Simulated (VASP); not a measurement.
# GaP (R-3m) in VASP: single point with r2SCAN

Aim: the single point of GaP with r2SCAN.

Everything below comes from runs of VASP 6.6.1. Logs are shortened: lines on timing, memory, paths and dates and some standing lists are left out, and cuts for length are marked.

### 1 The cell of the first run

The structure is trigonal, space group R-3m (No. 166). Conventional cell: a = 3.886 Å, b = 3.886 Å, c = 19.292 Å, α = 90.00°, β = 90.00°, γ = 120.00°. Ga (site symmetry 3m) has 3 P at 2.40 Å and 1 Ga at 2.49 Å within 3.2 Å. P (site symmetry 3m) has 1 P at 2.21 Å and 3 Ga at 2.40 Å within 2.9 Å.

### 2 Single point, r2SCAN

The input, POSCAR:

```
GaP
1.0
    1.9430151755      1.1218003346      6.4308101003
   -1.9430151755      1.1218003346      6.4308101003
    0.0000000000     -2.2436006692      6.4308101003
Ga P
2 2
Direct
    0.4353720000      0.4353720000      0.4353720000
    0.5646280000      0.5646280000      0.5646280000
    0.0573890000      0.0573890000      0.0573890000
    0.9426110000      0.9426110000      0.9426110000
```

The input, INCAR.step1:

```
PREC     = Accurate       # precision mode
ENCUT    = 520            # plane-wave cutoff, eV
ISMEAR   = 0              # smearing method
SIGMA    = 0.1            # smearing width, eV
LREAL    = F              # projectors in reciprocal space
LASPH    = T              # aspherical terms in the spheres
NELM     = 60             # most SCF steps
NBANDS   = 26             # bands
GGA      = PE             # functional
ALGO     = Normal         # electronic algorithm
EDIFF    = 1E-4           # SCF threshold, eV
LWAVE    = T              # write WAVECAR
LCHARG   = F              # write CHGCAR
```

The input, INCAR.step2:

```
PREC     = Accurate       # precision mode
ENCUT    = 520            # plane-wave cutoff, eV
EDIFF    = 1E-7           # SCF threshold, eV
ISMEAR   = 0              # smearing method
SIGMA    = 0.1            # smearing width, eV
LREAL    = F              # projectors in reciprocal space
LASPH    = T              # aspherical terms in the spheres
NELM     = 60             # most SCF steps
ALGO     = Normal         # electronic algorithm
ISIF     = 2              # what is computed and relaxed
LWAVE    = F              # write WAVECAR
LCHARG   = F              # write CHGCAR
METAGGA  = R2SCAN         # meta-GGA
LMIXTAU  = T            
NBANDS   = 26             # bands
ISTART   = 1
```

The input, KPOINTS:

```
Automatic mesh
0
Gamma
  6 6 6
```

Potentials or basis: VASP PAW PBE potentials, release 64 (Ga_d, P).

The run is started by

```sh
cat potpaw_PBE.64/Ga_d/POTCAR potpaw_PBE.64/P/POTCAR > POTCAR
cp INCAR.step1 INCAR
mpirun -np 1 vasp_std > vasp.out
cp INCAR.step2 INCAR
mpirun -np 1 vasp_std > vasp.out
```

OUTCAR:

```text
PREC = Accurate
   ENCUT = 520
   EDIFF = 1E-7
   ISMEAR = 0
   LREAL = F
   LASPH = T
   NELM = 60
   ISIF = 2
   METAGGA = R2SCAN
   ISTART = 1

 ion  position               nearest neighbor table
   1  0.435  0.435  0.435-   3 2.40   3 2.40   3 2.40   2 2.49
   2  0.565  0.565  0.565-   4 2.40   4 2.40   4 2.40   1 2.49
   3  0.057  0.057  0.057-   4 2.21   1 2.40   1 2.40   1 2.40
   4  0.943  0.943  0.943-   3 2.21   2 2.40   2 2.40   2 2.40

  LATTYP: Found a trigonal (rhomboedric) cell.
 ALAT       =     6.8109516596
 COS(alpha) =     0.8372328403

  Lattice vectors:

 A1 = (   1.9430151755,   1.1218003346,   6.4308101003)
 A2 = (  -1.9430151755,   1.1218003346,   6.4308101003)
 A3 = (   0.0000000000,  -2.2436006692,   6.4308101003)

Analysis of symmetry for initial positions (statically):
=====================================================================
 Subroutine PRICEL returns:
 Original cell was already a primitive cell.

 Routine SETGRP: Setting up the symmetry group for a
 trigonal (rhombohedral) supercell.

 Subroutine GETGRP returns: Found 12 space group operations
 (whereof 12 operations were pure point group operations)
 out of a pool of 12 trial point group operations.

The static configuration has the point symmetry D_3d.

Analysis of symmetry for dynamics (positions and initial velocities):
=====================================================================
 Subroutine PRICEL returns:
 Original cell was already a primitive cell.

 Routine SETGRP: Setting up the symmetry group for a
 trigonal (rhombohedral) supercell.

 Subroutine GETGRP returns: Found 12 space group operations
 (whereof 12 operations were pure point group operations)
 out of a pool of 12 trial point group operations.

The dynamic configuration has the point symmetry D_3d.

 Subroutine INISYM returns: Found 12 space group operations
 (whereof 12 operations are pure point group operations),
 and found     1 'primitive' translations

----------------------------------------------------------------------------------------

                                     Primitive cell

  volume of cell :      84.1025

  direct lattice vectors                    reciprocal lattice vectors
     1.943015176  1.121800335  6.430810100     0.257332010  0.148570705  0.051833801
    -1.943015176  1.121800335  6.430810100    -0.257332010  0.148570705  0.051833801
     0.000000000 -2.243600669  6.430810100     0.000000000 -0.297141410  0.051833801

  length of vectors
     6.810951660  6.810951660  6.810951660     0.301628514  0.301628514  0.301628514

  position of ions in fractional coordinates (direct lattice)
     0.435372000  0.435372000  0.435372000
     0.564628000  0.564628000  0.564628000
     0.057389000  0.057389000  0.057389000
     0.942611000  0.942611000  0.942611000

  ion indices of the primitive-cell ions
   primitive index   ion index
                 1           1
                 2           2
                 3           3
                 4           4

----------------------------------------------------------------------------------------

 KPOINTS: Automatic mesh

Automatic generation of k-mesh.
 Grid dimensions read from file:
 generate k-points for:    6    6    6

 Generating k-lattice:

  Cartesian coordinates                     Fractional coordinates (reciprocal lattice)
     0.042888668  0.024761784  0.008638967     0.166666667 -0.000000000  0.000000000
    -0.042888668  0.024761784  0.008638967    -0.000000000  0.166666667  0.000000000
     0.000000000 -0.049523568  0.008638967     0.000000000  0.000000000  0.166666667

  Length of vectors
     0.050271419  0.050271419  0.050271419

  Shift w.r.t. Gamma in fractional coordinates (k-lattice)
     0.000000000  0.000000000  0.000000000

 Subroutine IBZKPT returns following result:
 ===========================================

 Found     32 irreducible k-points:

 Following reciprocal coordinates:
            Coordinates               Weight
  0.000000  0.000000  0.000000      1.000000
  0.166667  0.000000  0.000000      6.000000
  0.333333 -0.000000 -0.000000      6.000000
  0.500000  0.000000 -0.000000      3.000000
  0.166667  0.166667 -0.000000      6.000000
  0.333333  0.166667 -0.000000     12.000000
[... 16 lines left out ...]
  0.500000  0.500000  0.166667      6.000000
 -0.333333  0.500000  0.166667     12.000000
 [... further k-points ...]
   k-points           NKPTS =     32   k-points in BZ     NKDIM =     32   number of bands    NBANDS=     26
   number of dos      NEDOS =    301   number of ions     NIONS =      4
   total plane-waves  NPLWV = 157464
   dimension x,y,z NGX =    54 NGY =   54 NGZ =   54
   dimension x,y,z NGXF=   108 NGYF=  108 NGZF=  108
   ions per type =               2   2
   NGX,Y,Z   is equivalent  to a cutoff of  13.18, 13.18, 13.18 a.u.
   NGXF,Y,Z  is equivalent  to a cutoff of  26.36, 26.36, 26.36 a.u.
 SYSTEM =  unknown system
   PREC   = accura    normal or accurate (medium, high low for compatibility)
   ISTART =      1    job   : 0-new  1-cont  2-samecut
   ICHARG =      0    charge: 1-file 2-atom 10-const
   ISPIN  =      1    spin polarized calculation?
   LNONCOLLINEAR =      F non collinear calculations
   LSORBIT =      F    spin-orbit coupling
   LASPH  =      T    aspherical Exc in radial PAW
   ENCUT  =  520.0 eV  38.22 Ry    6.18 a.u.  12.66 12.66 12.66*2*pi/ulx,y,z
   NELM   =     60;   NELMIN=  2; NELMDL=  0     # of ELM steps
   EDIFF  = 0.1E-06   stopping-criterion for ELM
   LREAL  =      F    real-space projection
   EDIFFG = 0.1E-05   stopping-criterion for IOM
   NSW    =      0    number of steps for IOM
   IBRION =     -1    ionic relax: 0-MD 1-quasi-New 2-CG
   NFREE  =      0    steps in history (QN), initial steepest desc. (CG)
   ISIF   =      2    stress and relaxation
   ISYM   =      2    0-nonsym 1-usesym 2-fastsym
   POTIM  = 0.5000    time-step for ionic-motion
   TEBEG  =    0.0;   TEEND  =   0.0 temperature during run
   PSTRESS=    0.0 pullay stress
   NELECT =      36.0000    total number of electrons
   NUPDOWN=      -1.0000    fix difference up-down
   EMIN   =  10.00;   EMAX   =-10.00  energy-range for DOS
   EFERMI =   0.00;   METHOD = LEGACY
   ISMEAR =     0;   SIGMA  =   0.10  broadening in eV -4-tet -1-fermi 0-gaus
   EFERMI_NEDOS =   21; number of points for ismear=-14 and -15
   IALGO  =     38    algorithm
   IMIX   =      4    mixing-type and parameters
     AMIX     =   0.40;   BMIX     =  1.00
     AMIX_MAG =   1.60;   BMIX_MAG =  1.00
  volume/ion in A,a.u.               =      21.03       141.89
  Fermi-wavevector in a.u.,A,eV,Ry     =   1.233785  2.331515 20.711129  1.522225
  Thomas-Fermi vector in A             =   2.368501
   LORBIT       =      0    0 simple, 1 ext, 2 COOP (PROOUT), +10 PAW based schemes
   METAGGA = R2SCAN    functional components
   LHFCALC =     F    Hartree Fock is set to
   AEXX    =    0.0000 exact exchange contribution
   IVDW    =     0    specifies the selected vdW correction
   LEPSILON=     F    determine dielectric tensor
   LRPA    =     F    only Hartree local field effects (RPA)
 non-spin polarized calculation
 Gauss-broadening in eV      SIGMA  =   0.10
  energy-cutoff  :      520.00
  volume of cell :       84.10
 maximum number of plane-waves:      2282
 NGX is ok and might be reduce to    54

 number of electron      36.0000008 magnetization

 Free energy of the ion-electron system (eV)
  ---------------------------------------------------
  ext. energy  EPLUGINS =         0.00000000
  ---------------------------------------------------
  free energy    TOTEN  =       -42.29532573 eV

  energy without entropy =      -42.29532573  energy(sigma->0) =      -42.29532573

 E-fermi :   4.8591     XC(G=0): -10.3683

 val. band max:        4.4404330261   @ k =   0.0000   0.0000   0.0000
 cond. band min:       5.5182052678   @ k =   0.5000   0.5000   0.0000
 fundamental gap:      1.0777722417
 Fermi energy:         4.8590962992

 k-point     1 :       0.0000    0.0000    0.0000
  band No.  band energies     occupation
      1     -10.7512      2.00000
      2     -10.6228      2.00000
      3     -10.6228      2.00000
      4     -10.6074      2.00000
      5     -10.6074      2.00000
      6     -10.5475      2.00000
[... 18 lines left out ...]
     25       9.1719      0.00000
     26      13.1437      0.00000

 k-point     2 :       0.1667    0.0000    0.0000
  band No.  band energies     occupation
      1     -10.7468      2.00000
      2     -10.6585      2.00000
      3     -10.6243      2.00000
      4     -10.6192      2.00000
      5     -10.5958      2.00000
      6     -10.5525      2.00000
[... 18 lines left out ...]
     25      10.1043      0.00000
     26      12.5253      0.00000

 k-point     3 :       0.3333   -0.0000   -0.0000
  band No.  band energies     occupation
      1     -10.7454      2.00000
      2     -10.7093      2.00000
      3     -10.6489      2.00000
      4     -10.6145      2.00000
      5     -10.5728      2.00000
      6     -10.5632      2.00000
[... 18 lines left out ...]
     25      11.7057      0.00000
     26      12.0457      0.00000

 k-point     4 :       0.5000    0.0000   -0.0000
  band No.  band energies     occupation
      1     -10.7536      2.00000
      2     -10.7232      2.00000
      3     -10.6570      2.00000
      4     -10.6131      2.00000
      5     -10.5688      2.00000
      6     -10.5614      2.00000
[... 18 lines left out ...]
     25      11.3981      0.00000
     26      11.5492      0.00000

 k-point     5 :       0.1667    0.1667   -0.0000
  band No.  band energies     occupation
      1     -10.7464      2.00000
      2     -10.6539      2.00000
      3     -10.6278      2.00000
      4     -10.6206      2.00000
      5     -10.5954      2.00000
      6     -10.5524      2.00000
[... 18 lines left out ...]
     25      10.4105      0.00000
     26      11.9800      0.00000

 k-point     6 :       0.3333    0.1667   -0.0000
  band No.  band energies     occupation
      1     -10.7417      2.00000
      2     -10.6924      2.00000
      3     -10.6489      2.00000
      4     -10.6137      2.00000
      5     -10.5863      2.00000
      6     -10.5535      2.00000
[... 427 lines left out ...]
 k-point    21 :      -0.3333    0.3333    0.1667
  band No.  band energies     occupation
      1     -10.7381      2.00000
      2     -10.7189      2.00000
      3     -10.6640      2.00000
      4     -10.6118      2.00000
      5     -10.5843      2.00000
      6     -10.5496      2.00000
[... 18 lines left out ...]
     25      11.6179      0.00000
     26      12.5313      0.00000

 k-point    22 :      -0.1667    0.3333    0.1667
  band No.  band energies     occupation
      1     -10.7479      2.00000
      2     -10.7060      2.00000
      3     -10.6686      2.00000
      4     -10.6133      2.00000
      5     -10.5826      2.00000
      6     -10.5495      2.00000
[... 18 lines left out ...]
     25      12.0751      0.00000
     26      12.5616      0.00000

 k-point    23 :       0.5000    0.5000    0.1667
  band No.  band energies     occupation
      1     -10.7367      2.00000
      2     -10.6974      2.00000
      3     -10.6615      2.00000
      4     -10.6184      2.00000
      5     -10.5724      2.00000
      6     -10.5640      2.00000
[... 18 lines left out ...]
     25      12.6978      0.00000
     26      13.0865      0.00000

 k-point    24 :      -0.3333    0.5000    0.1667
  band No.  band energies     occupation
      1     -10.7371      2.00000
      2     -10.7114      2.00000
      3     -10.6708      2.00000
      4     -10.6136      2.00000
      5     -10.5835      2.00000
      6     -10.5496      2.00000
[... 18 lines left out ...]
     25      12.7221      0.00000
     26      12.8239      0.00000

 [... further k-points ...]
[... 5 lines left out ...]
  --------------------------------------------------------------------------------------
  -------------------------------------------------------------------------------------
  Total       -1.2590066     -1.2590066     -1.3314546      0.0000000      0.0000000      0.0000000
  in kB      -23.9844576    -23.9844576    -25.3646145      0.0000000      0.0000000      0.0000000
  external PRESSURE =     -24.4445099 kB  Pullay stress =       0.0000000 kB

 VOLUME and BASIS-vectors are now :
 -----------------------------------------------------------------------------
  energy-cutoff  :      520.00
  volume of cell :       84.10
      direct lattice vectors                 reciprocal lattice vectors
     1.943015176  1.121800335  6.430810100     0.257332010  0.148570705  0.051833801
    -1.943015176  1.121800335  6.430810100    -0.257332010  0.148570705  0.051833801
     0.000000000 -2.243600669  6.430810100     0.000000000 -0.297141410  0.051833801

 POSITION                                       TOTAL-FORCE (eV/Angst)
 -----------------------------------------------------------------------------------
      0.00000      0.00000      8.39938         0.000000     -0.000000      0.057616
      0.00000      0.00000     10.89305         0.000000      0.000000     -0.057616
      0.00000      0.00000      1.10717         0.000000     -0.000000     -0.005654
      0.00000      0.00000     18.18526         0.000000     -0.000000      0.005654
 -----------------------------------------------------------------------------------
    total drift:                                0.000000      0.000000      0.000000

  FREE ENERGIE OF THE ION-ELECTRON SYSTEM (eV)
  ---------------------------------------------------
  free  energy   TOTEN  =       -42.2953257294 eV

  energy  without entropy=      -42.2953257294  energy(sigma->0) =      -42.29532573
```

Wall time 22 min (1 thread of AMD EPYC 7R43 (Zen 3), shared host); peak memory 0.4 GiB.

What came out:

- Free energy: -42.2953 eV
- Pressure: -2.4 GPa
- Largest force: 0.058 eV/Å
- Band gap on the k mesh: 1.08 eV (least direct gap 1.48 eV)

Forces on the atoms (eV/Å):
```
Ga   0.000  0.000  0.058
Ga   0.000  0.000 -0.058
P    0.000  0.000 -0.006
P    0.000  0.000  0.006
```

Levels at points of the mesh, in eV from the valence-band top:
| k point | band 15 | band 16 | band 17 | band 18 | band 19 | band 20 | band 21 | band 22 |
| --- | --- | --- | --- | --- | --- | --- | --- | --- |
| (0.00, 0.00, 0.00) | -1.89 | -0.24 | 0.00 | 0.00 | 1.48 | 1.95 | 3.04 | 3.94 |
| (0.50, 0.00, 0.00) | -4.62 | -2.96 | -2.72 | -1.81 | 1.91 | 3.02 | 4.01 | 4.83 |
| (0.50, 0.50, 0.00) | -3.95 | -3.23 | -1.26 | -0.52 | 1.08 | 1.77 | 1.85 | 4.35 |
| (0.50, 0.50, 0.50) | -1.79 | -1.79 | -0.26 | -0.26 | 1.50 | 2.73 | 4.14 | 4.14 |

Caveat: the PAW data sets were made with another functional, which shifts forces and pressure a little.
